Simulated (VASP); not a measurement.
Crystal: Fe.

```
Fe
1.0
    -1.38080    1.38080    1.38080
     1.38080   -1.38080    1.38080
     1.38080    1.38080   -1.38080
Fe
1
Direct
  0.00000 0.00000 0.00000
```

Base run:

* Program: VASP 6.6.1
* Functional: PBE
* Potentials or basis: VASP PAW PBE potentials, release 64 (Fe)
* Cutoff: 600 eV
* k mesh: 16 × 16 × 16
* Occupations: gaussian, width 0.03 eV
* Spin: no spin polarisation

Its results: band gap on the k mesh zero (bands 4 and 5 overlap by 2.03 eV); pressure -1.7 GPa.

Problem. The run is repeated on the same cell with these changes: occupations from gaussian, width 0.03 eV to methfessel-paxton, width 0.6 eV. What comes out?

Solution. Band gap on the k mesh zero (bands 4 and 5 overlap by 2.03 eV); pressure -0.2 GPa.

Caveats: the run has no spin polarisation; so wide a smearing shifts energies and pressures (at least some runs).

Run times: of two timed runs behind this (PBE single point), the shorter took 11 s of wall time and the longer 12 s, on one MPI rank of Intel Xeon Platinum 8375C (Ice Lake). Launch command: `mpirun -np 1 vasp_std > vasp.out`. The hosts were shared with other jobs, which can slow a run.
